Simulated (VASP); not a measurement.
Crystal: CuW.

```
Cu W
1.0
     3.13424    0.00000    0.00000
    -1.56712    2.71433    0.00000
     0.00000    0.00000    3.05698
Cu W
1 1
Direct
  0.00000 0.00000 0.00000
  0.66667 0.33333 0.50000
```

```yaml
Program: VASP 6.6.1
Task: relaxation of cell and atoms
Functional: PBE
Potentials_or_basis: VASP PAW PBE potentials, release 64 (Cu, W_sv)
Cutoff: 600 eV
k_mesh: 6 × 6 × 6
Occupations: gaussian, width 0.1 eV
Spin: no spin polarisation
```

At the start: pressure 51.3 GPa; volume 13.00 Å³/atom.

**Question.** How do energy, volume and symmetry change on relaxing?

**Answer.** Over 16 steps the energy falls by 1242.5 meV/atom and the volume is 14.41 Å³/atom (+10.8 %); space group P-6m2 (No. 187, to 0.05 Å).

Step by step:
```csv
step,energy change (eV),largest force (eV/Å),pressure (GPa),volume (Å³)
1,0.0000,0.0000,51.31,26.01
2,1.0199,0.0000,-29.64,44.95
3,-0.7378,0.0000,-5.48,31.97
4,-0.7460,0.0000,-2.47,31.44
5,-0.7465,0.0000,-1.61,31.30
6,-0.9248,0.0000,-2.49,31.09
7,-1.6799,0.0000,-2.90,30.03
8,-2.0810,0.0000,29.91,26.21
9,-2.2676,0.0000,1.70,28.62
10,-2.4358,0.0000,11.15,27.49
11,-2.4564,0.0000,2.82,28.64
12,-2.4681,0.0000,5.59,28.21
13,-2.4845,0.0000,1.20,28.70
14,-2.4850,0.0000,0.26,28.81
15,-2.4850,0.0000,0.33,28.80
16,-2.4851,0.0000,0.18,28.83
```

Final structure:
```xyz
2
Lattice="2.7082 0.0000 0.0000 -1.3541 2.3454 0.0000 0.0000 0.0000 4.5384" Properties=species:S:1:pos:R:3 pbc="T T T"
Cu   -1.3541    2.3454    4.5384
W     1.3541    0.7818    2.2692
```

Caveat: the k points lie up to 0.45 Å⁻¹ apart in the final cell.

The PBE cell relaxation behind this (2 atoms in its input) took 2.8 min (wall time) on one MPI rank of AMD EPYC 7R13 (Zen 3). Launch command: `mpirun -np 1 vasp_std > vasp.out`. The host was shared, so the time is rough.
